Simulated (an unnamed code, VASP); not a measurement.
Two plane-wave programs on Si3Ge

Contents of INCAR:

```
SYSTEM = Si3Ge
PREC = Accurate ; ENCUT = 500
EDIFF = 1E-6 ; ISMEAR = 0
SIGMA = 0.1 ; LREAL = .FALSE.
LASPH = .TRUE. ; NELM = 120
ALGO = Normal ; ISIF = 2
LWAVE = .FALSE. ; LCHARG = .FALSE.
GGA = PS ; NBANDS = 66
GGA_COMPAT = .FALSE.
```

The input KPOINTS:

```
regular mesh
0
G
  4 4 4
  0 0 0
```

The input POSCAR:

```
Si3Ge
1.0
    0.0000000000      5.4847950000      5.4847950000
    5.4847950000      0.0000000000      5.4847950000
    5.4847950000      5.4847950000      0.0000000000
Ge Si
4 12
Direct
    0.3750000000      0.3750000000      0.3750000000
    0.3750000000      0.3750000000      0.8750000000
    0.3750000000      0.8750000000      0.3750000000
    0.2500000000      0.2500000000      0.7500000000
    0.3750000000      0.8750000000      0.8750000000
    0.8750000000      0.3750000000      0.3750000000
    0.8750000000      0.3750000000      0.8750000000
    0.8750000000      0.8750000000      0.3750000000
    0.8750000000      0.8750000000      0.8750000000
    0.2500000000      0.2500000000      0.2500000000
    0.2500000000      0.7500000000      0.2500000000
    0.2500000000      0.7500000000      0.7500000000
    0.7500000000      0.2500000000      0.2500000000
    0.7500000000      0.2500000000      0.7500000000
    0.7500000000      0.7500000000      0.2500000000
    0.7500000000      0.7500000000      0.7500000000
```

Input for the unnamed code:

```yaml
crystal:
  lattice:
    - [0.0, 5.484795, 5.484795]
    - [5.484795, 0.0, 5.484795]
    - [5.484795, 5.484795, 0.0]
  atoms:
    - { symbol: Ge, position: [0.375, 0.375, 0.375] }
    - { symbol: Ge, position: [0.375, 0.375, 0.875] }
    - { symbol: Ge, position: [0.375, 0.875, 0.375] }
    - { symbol: Si, position: [0.375, 0.875, 0.875] }
    - { symbol: Si, position: [0.875, 0.375, 0.375] }
    - { symbol: Si, position: [0.875, 0.375, 0.875] }
    - { symbol: Si, position: [0.875, 0.875, 0.375] }
    - { symbol: Si, position: [0.875, 0.875, 0.875] }
    - { symbol: Si, position: [0.25, 0.25, 0.25] }
    - { symbol: Ge, position: [0.25, 0.25, 0.75] }
    - { symbol: Si, position: [0.25, 0.75, 0.25] }
    - { symbol: Si, position: [0.25, 0.75, 0.75] }
    - { symbol: Si, position: [0.75, 0.25, 0.25] }
    - { symbol: Si, position: [0.75, 0.25, 0.75] }
    - { symbol: Si, position: [0.75, 0.75, 0.25] }
    - { symbol: Si, position: [0.75, 0.75, 0.75] }
basis:
  ecutwfc: 420
kpoints:
  mp_grid: { grid: [4, 4, 4] }
hamiltonian:
  xc: pbesol
scf:
  occupations: { method: gaussian, width: 0.1 }
output:
  forces: true
  stress: true
  eigenvalues: true
```

Alike in both runs: task single point; functional PBEsol; k mesh 4 × 4 × 4; occupations gaussian, width 0.1 eV; no spin polarisation.

|  | VASP | unnamed code |
| --- | --- | --- |
| version | VASP 6.6.1 | unnamed code |
| potentials or method | VASP PAW PBE potentials, release 64 (Ge_d, Si) | scalar-relativistic, plane waves, PAW |
| plane-wave cutoff (eV) | 500 | 420 |
| valence electrons in the cell | 104 | 104 |

```tsv
	VASP	unnamed code	unnamed code less VASP
gap on the k mesh at the Fermi level (eV)	0.48	0.48	+0.003
least direct gap on the mesh (eV)	0.48	0.48	+0.003
pressure (GPa)	0.1	0.1	-0.02
rms of the force components (eV/Å)	0.207	0.210	+0.0033
```

VASP's potentials were made for PBE, not for PBEsol.

Run times:

|  | unnamed code | VASP |
| --- | --- | --- |
| wall time | 13 s | not given |
| run on | 4 threads | 1 core |
| processor | Arm Neoverse V1 | virtual AMD Turin |
| launch command | `dft run input.yaml --threads 4 --pin off --max-ram 10240MiB --backend cpu --events-out ev --progress --plain --runs-dir out` | `mpirun -np 1 vasp_std > vasp.out` |

Each time is that of a single run on a host shared with other jobs, which can slow it. A time includes anything else that the run computed. The unnamed code was a development build.
